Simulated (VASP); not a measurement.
# C (P-1) in VASP: notebook, part 2 of 2

VASP 6.6.1.

## (3) Single point, LDA (atom 1 (C) moved by (-0.150, +0.300) A along [1 1 0] and z)

File INCAR:

```
PREC = Accurate
ENCUT = 520
EDIFF = 1E-6
ISMEAR = 0
SIGMA = 0.05
LREAL = F
LASPH = T
NELM = 60
ALGO = Normal
ISIF = 2
LWAVE = F
LCHARG = T
GGA = CA
LELF = T
LVHAR = T
NBANDS = 11
```

File KPOINTS:

```
regular mesh
0
Gamma
  12 12 12
```

File POSCAR:

```
C
1.0
    1.2280263465      0.7090013417      3.3470108394
   -1.2280263465      0.7090013417      3.3470108394
    0.0000000000     -1.4180026834      3.3470108394
C
2
Direct
    0.1257586468      0.2121297719      0.2437437978
    0.8360000000      0.8360000000      0.8360000000
```

Potentials or basis: VASP PAW LDA potentials, release 64 (C).

Launch:

```sh
$ cat potpaw_LDA.64/C/POTCAR > POTCAR
$ mpirun -np 1 vasp_std > vasp.out
```

It took 90 s on 1 thread of Intel Xeon 6975P-C (Granite Rapids), shared host; peak memory 0.24 GiB.

It converged, with:

| Property | Result |
| --- | --- |
| Free energy | -19.1990 eV |
| Pressure | 1.1 GPa |
| Largest force | 7.205 eV/Å |
| Band gap on the k mesh | zero (bands 4 and 5 overlap by 0.28 eV) |

Forces on the atoms (eV/Å):
```
C    3.650  4.949 -3.753
C   -3.650 -4.949  3.753
```

Stress tensor (GPa, compression positive):
```
-3.20 -6.82  8.34
-6.82 15.62 11.24
 8.34 11.24 -9.17
```

Levels at points of the mesh, in eV from the Fermi level:
| k point | band 1 | band 2 | band 3 | band 4 | band 5 | band 6 | band 7 | band 8 |
| --- | --- | --- | --- | --- | --- | --- | --- | --- |
| (0.00, 0.00, 0.00) | -19.22 | -6.22 | -4.32 | -0.01 | 2.96 | 5.80 | 11.34 | 12.59 |
| (0.50, 0.00, 0.00) | -14.22 | -11.76 | -6.67 | -2.75 | 3.90 | 7.64 | 9.85 | 13.24 |
| (0.00, 0.50, 0.00) | -13.85 | -13.03 | -5.07 | -1.86 | 1.97 | 6.96 | 10.49 | 13.09 |
| (0.00, 0.00, 0.50) | -13.60 | -13.46 | -4.90 | -1.40 | 1.20 | 7.68 | 10.69 | 13.01 |
| (0.50, 0.50, 0.00) | -13.52 | -13.33 | -4.97 | -1.67 | -0.26 | 7.32 | 13.75 | 14.75 |
| (0.50, 0.00, 0.50) | -13.74 | -12.93 | -5.13 | -2.18 | 0.38 | 6.63 | 14.01 | 14.71 |
| (0.00, 0.50, 0.50) | -14.09 | -11.65 | -6.73 | -3.18 | 1.93 | 7.22 | 13.95 | 14.60 |
| (0.50, 0.50, 0.50) | -18.88 | -8.46 | -4.33 | 0.02 | 5.72 | 9.64 | 10.37 | 11.30 |

Caveat: the cell differs from its parent crystal (atom 1 (C) moved by (-0.150, +0.300) A along [1 1 0] and z); the stress differs along the axes, from -9 to 16 GPa; forces of over 1 eV/Å act on the atoms, so gaps and moduli don't describe the material at rest.

## (4) Single point, LDA (atom 1 (C) moved by (+0.150, -0.300) A along [1 1 0] and z)

File INCAR:

```
SYSTEM = C
ALGO     = Normal         ! electronic algorithm
EDIFF    = 1E-6           ! SCF threshold, eV
ENCUT    = 520            ! plane-wave cutoff, eV
ISIF     = 2              ! what is computed and relaxed
ISMEAR   = 0              ! smearing method
LASPH    = .True.         ! aspherical terms in the spheres
LCHARG   = .False.        ! write CHGCAR
LREAL    = .False.        ! projectors in reciprocal space
LWAVE    = .False.        ! write WAVECAR
NBANDS   = 11             ! bands
NELM     = 60             ! most SCF steps
PREC     = Accurate       ! precision mode
SIGMA    = 0.05           ! smearing width, eV
```

File KPOINTS:

```
k-points
0
Gamma
  12 12 12
  0 0 0
```

POSCAR, as its differences from that of step 3:

```diff
@@ -8,3 +8,3 @@
 Direct
-    0.1257586468      0.2121297719      0.2437437978
+    0.2022413532      0.1158702281      0.0842562022
     0.8360000000      0.8360000000      0.8360000000
```

Launch:

```sh
$ cat potpaw_LDA.64/C/POTCAR > POTCAR
$ mpirun -np 1 vasp_std > vasp.out
```

Wall time 92 s (1 thread of Intel Xeon 6975P-C (Granite Rapids), shared host); peak memory 0.24 GiB.

The run converged. Its results:

```
Free energy            : -18.6521 eV
Pressure               : -1.9 GPa
Largest force          : 8.601 eV/Å
Band gap on the k mesh : zero (bands 4 and 5 overlap by 0.72 eV)
```

Forces in eV/Å, atoms in the order of the input:
```
C   -5.429 -4.277  5.120
C    5.429  4.277 -5.120
```

Stress tensor (GPa, compression positive):
```
 14.28   8.68  17.05
  8.68   1.55  13.39
 17.05  13.39 -21.51
```

Levels at points of the mesh, in eV from the Fermi level:
| k point | band 1 | band 2 | band 3 | band 4 | band 5 | band 6 | band 7 | band 8 | band 9 |
| --- | --- | --- | --- | --- | --- | --- | --- | --- | --- |
| (0.00, 0.00, 0.00) | -19.06 | -5.96 | -3.63 | 0.35 | 2.01 | 5.90 | 10.42 | 13.18 | 13.67 |
| (0.50, 0.00, 0.00) | -13.63 | -12.97 | -4.44 | -0.42 | -0.36 | 8.41 | 11.10 | 14.36 | 14.74 |
| (0.00, 0.50, 0.00) | -13.93 | -12.14 | -5.05 | -1.64 | 1.06 | 6.75 | 11.83 | 14.85 | 15.57 |
| (0.00, 0.00, 0.50) | -14.04 | -11.71 | -5.64 | -1.97 | 1.52 | 7.15 | 12.05 | 14.65 | 15.18 |
| (0.50, 0.50, 0.00) | -13.91 | -11.59 | -5.69 | -3.34 | 2.44 | 6.84 | 10.27 | 16.51 | 17.89 |
| (0.50, 0.00, 0.50) | -13.81 | -12.03 | -5.09 | -3.09 | 1.85 | 6.48 | 10.65 | 16.53 | 18.11 |
| (0.00, 0.50, 0.50) | -13.53 | -12.84 | -4.52 | -2.15 | 0.11 | 8.11 | 11.45 | 15.56 | 17.28 |
| (0.50, 0.50, 0.50) | -18.70 | -8.44 | -3.62 | 0.32 | 5.92 | 8.37 | 9.94 | 11.51 | 13.95 |

Caveat: the cell differs from its parent crystal (atom 1 (C) moved by (+0.150, -0.300) A along [1 1 0] and z); the stress differs along the axes, from -22 to 14 GPa; forces of over 1 eV/Å act on the atoms, so gaps and moduli don't describe the material at rest.

## (5) Single point, LDA (atom 1 (C) moved by (+0.150, +0.000) A along [1 1 0] and z)

File INCAR:

```
SYSTEM = C
PREC     = Accurate       ! precision mode
ENCUT    = 520            ! plane-wave cutoff, eV
EDIFF    = 1E-6           ! SCF threshold, eV
ISMEAR   = 0              ! smearing method
SIGMA    = 0.05           ! smearing width, eV
LREAL    = .FALSE.        ! projectors in reciprocal space
LASPH    = .TRUE.         ! aspherical terms in the spheres
NELM     = 80             ! most SCF steps
ALGO     = Normal         ! electronic algorithm
ISIF     = 2              ! what is computed and relaxed
LWAVE    = .FALSE.        ! write WAVECAR
LCHARG   = .FALSE.        ! write CHGCAR
GGA      = CA             ! functional
NBANDS   = 11             ! bands
```

File KPOINTS:

```
Automatic mesh
0
G
  12 12 12
  0 0 0
```

POSCAR, as its differences from that of step 4:

```diff
@@ -8,3 +8,3 @@
 Direct
-    0.2022413532      0.1158702281      0.0842562022
+    0.2321187587      0.1457476336      0.1141336077
     0.8360000000      0.8360000000      0.8360000000
```

Launch:

```sh
$ cat potpaw_LDA.64/C/POTCAR > POTCAR
$ mpirun -np 1 vasp_std > vasp.out
```

It took 82 s on 1 thread of Intel Xeon 6975P-C (Granite Rapids), shared host; peak memory 0.23 GiB.

The run converged. Its results:

```
Free energy            : -19.5341 eV
Pressure               : 8.4 GPa
Largest force          : 9.354 eV/Å
Band gap on the k mesh : zero (bands 4 and 5 overlap by 0.01 eV)
```

Forces in eV/Å, atoms in the order of the input:
```
C   -7.313 -5.784  0.757
C    7.313  5.784 -0.757
```

Stress tensor (GPa, compression positive):
```
26.52 15.75  3.65
15.75 -0.60  2.84
 3.65  2.84 -0.73
```

Levels at points of the mesh, in eV from the Fermi level:
```csv
k point,band 2,band 3,band 4,band 5,band 6,band 7
"(0.00, 0.00, 0.00)",-6.39,-4.76,-0.32,4.09,5.78,11.05
"(0.50, 0.00, 0.00)",-13.24,-5.25,-0.53,0.46,8.44,11.62
"(0.00, 0.50, 0.00)",-12.61,-5.95,-2.10,2.64,6.88,12.21
"(0.00, 0.00, 0.50)",-12.16,-6.65,-2.48,3.34,7.25,12.17
"(0.50, 0.50, 0.00)",-12.05,-6.69,-3.25,2.76,6.87,12.70
"(0.50, 0.00, 0.50)",-12.51,-5.98,-2.90,2.08,6.54,12.88
"(0.00, 0.50, 0.50)",-13.12,-5.31,-1.50,-0.01,8.01,13.11
"(0.50, 0.50, 0.50)",-8.46,-4.76,-0.34,5.75,10.28,10.99
```

Caveat: the cell differs from its parent crystal (atom 1 (C) moved by (+0.150, +0.000) A along [1 1 0] and z); the stress differs along the axes, from -1 to 27 GPa; forces of over 1 eV/Å act on the atoms, so gaps and moduli don't describe the material at rest.

## (6) Single point, LDA (atom 1 (C) moved by (+0.150, +0.300) A along [1 1 0] and z)

File INCAR:

```
SYSTEM = C
  ALGO = Normal
  EDIFF = 1E-6
  ENCUT = 520
  GGA = CA
  ISIF = 2
  ISMEAR = 0
  LASPH = .True.
  LCHARG = .True.
  LELF = .True.
  LREAL = .False.
  LVHAR = .True.
  LWAVE = .False.
  NBANDS = 11
  NELM = 100
  PREC = Accurate
  SIGMA = 0.05
```

File KPOINTS:

```
k-points
0
Gamma
  12 12 12
  0 0 0
```

POSCAR, as its differences from that of step 5:

```diff
@@ -8,3 +8,3 @@
 Direct
-    0.2321187587      0.1457476336      0.1141336077
+    0.2619961642      0.1756250391      0.1440110132
     0.8360000000      0.8360000000      0.8360000000
```

Potentials or basis: VASP PAW LDA potentials, release 64 (C).

Launch:

```sh
$ cat potpaw_LDA.64/C/POTCAR > POTCAR
$ mpirun -np 1 vasp_std > vasp.out
```

Wall time 88 s (1 thread of Intel Xeon 6975P-C (Granite Rapids), shared host); peak memory 0.23 GiB.

It converged, with:

| Quantity | Value |
| --- | --- |
| Free energy | -19.1070 eV |
| Pressure | 3.3 GPa |
| Largest force | 8.793 eV/Å |
| Band gap on the k mesh | zero (bands 4 and 5 overlap by 0.59 eV) |

Forces on the atoms (eV/Å):
```
C   -6.286 -4.957 -3.638
C    6.286  4.957  3.638
```

Stress tensor (GPa, compression positive):
```
 19.46  12.40 -14.17
 12.40  -0.75 -11.26
-14.17 -11.26  -8.92
```

Levels at points of the mesh, in eV from the Fermi level:
| k point | band 1 | band 2 | band 3 | band 4 | band 5 | band 6 | band 7 | band 8 |
| --- | --- | --- | --- | --- | --- | --- | --- | --- |
| (0.00, 0.00, 0.00) | -19.13 | -6.14 | -4.17 | 0.03 | 3.04 | 5.92 | 10.83 | 12.72 |
| (0.50, 0.00, 0.00) | -13.87 | -13.08 | -4.82 | -1.02 | 0.83 | 8.51 | 10.89 | 13.04 |
| (0.00, 0.50, 0.00) | -14.06 | -12.35 | -5.46 | -2.22 | 2.92 | 6.88 | 10.34 | 13.24 |
| (0.00, 0.00, 0.50) | -14.15 | -11.90 | -6.11 | -2.52 | 3.61 | 7.26 | 10.10 | 13.29 |
| (0.50, 0.50, 0.00) | -14.03 | -11.80 | -6.16 | -2.93 | 1.72 | 6.88 | 14.30 | 14.55 |
| (0.50, 0.00, 0.50) | -13.94 | -12.25 | -5.52 | -2.59 | 1.16 | 6.54 | 14.35 | 14.62 |
| (0.00, 0.50, 0.50) | -13.79 | -12.95 | -4.89 | -1.26 | -0.55 | 8.10 | 13.64 | 14.83 |
| (0.50, 0.50, 0.50) | -18.80 | -8.38 | -4.16 | 0.03 | 5.84 | 9.76 | 10.07 | 11.29 |

Caveat: the cell differs from its parent crystal (atom 1 (C) moved by (+0.150, +0.300) A along [1 1 0] and z); the stress differs along the axes, from -9 to 19 GPa; forces of over 1 eV/Å act on the atoms, so gaps and moduli don't describe the material at rest.

## (7) The runs side by side

```tsv
cell	gap on the mesh (eV)	pressure (GPa)	largest force (eV/Å)
as given, atomic positions A	none	-3.8	7.44
as given, atomic positions B	none	1.1	7.20
as given, atomic positions C	none	-1.9	8.60
as given, atomic positions D	none	8.4	9.35
as given, atomic positions E	none	3.3	8.79
```

Alike in all rows: task single point; level LDA; potentials or basis VASP PAW LDA potentials, release 64 (C); no spin polarisation; k mesh 12 × 12 × 12; cutoff (eV) 520; smearing gaussian 0.05 eV.

Caveats: forces of over 1 eV/Å act on the atoms, so gaps and moduli don't describe the material at rest; the stress differs along the axes, from -22 to 11 GPa (at least some runs); the stress differs along the axes, from -9 to 16 GPa (at least some runs); the stress differs along the axes, from -22 to 14 GPa (at least some runs); the stress differs along the axes, from -1 to 27 GPa (at least some runs); the stress differs along the axes, from -9 to 19 GPa (at least some runs).

Absolute energies hang on the potentials; compare differences alone.
